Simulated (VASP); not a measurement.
Here is a VASP 6.6.1 calculation.

Contents of INCAR:

```
SYSTEM = Si4NiPt3
ALGO = Normal
EDIFF = 1E-7
ENCUT = 520
GGA = PE
ISIF = 2
ISMEAR = 0
LASPH = .True.
LCHARG = .True.
LELF = .True.
LREAL = .False.
LVHAR = .True.
LWAVE = .False.
NBANDS = 38
NELM = 60
PREC = Accurate
SIGMA = 0.2
```

The input KPOINTS:

```
k-points
0
Gamma
  4 4 4
  0 0 0
```

File POSCAR:

```
Si4NiPt3
1.0
    4.7812791337     -0.0007108063     -0.0001652826
   -0.0007244221      4.7815245477     -0.0000017570
   -0.0001206968     -0.0000985956      4.9453863205
Si Ni Pt
4 1 3
Direct
   -0.0001230650      0.0000902846      0.1444504275
    0.4999843956      0.5000954427      0.1694834272
    0.5001570970     -0.0000087878      0.8358673642
    0.0000581480      0.4995660504      0.8358624592
   -0.0000013850      0.0000400372      0.6739873867
    0.5000254945      0.5000628510      0.6802417869
    0.4998943773      0.0000285585      0.3300287363
    0.0000049377      0.5001255633      0.3300794118
```

Potentials or basis: VASP PAW PBE potentials, release 64 (Si, Ni, Pt).

Command:

```console
$ cat potpaw_PBE.64/Si/POTCAR potpaw_PBE.64/Ni/POTCAR potpaw_PBE.64/Pt/POTCAR > POTCAR
$ mpirun -np 1 vasp_std > vasp.out
```

Question: Estimate the band gap on the k mesh.

Answer: Zero (bands 28 and 29 overlap by 1.24 eV).

Question: Predict the pressure.

Answer: -0.1 GPa.

Question: Estimate the largest force.

Answer: 0.015 eV/Å.

Forces in eV/Å, atoms in the order of the input:
```
Si   0.003 -0.002  0.004
Si   0.001 -0.001  0.000
Si  -0.002  0.001  0.006
Si  -0.001  0.005  0.009
Ni   0.000 -0.002 -0.001
Pt   0.000 -0.002  0.010
Pt   0.001  0.002 -0.012
Pt   0.000  0.000 -0.015
```

Caveat: spin-orbit coupling is left out, which moves the levels of the heavy elements. Spin polarisation is off, so any magnetic state and its effect on volume and gap are missing.

Run time: the PBE single point behind this (8 atoms in its input) took 1.7 min of wall time on one MPI rank of Intel Xeon 6975P-C (Granite Rapids). The host was shared, so the time is rough.
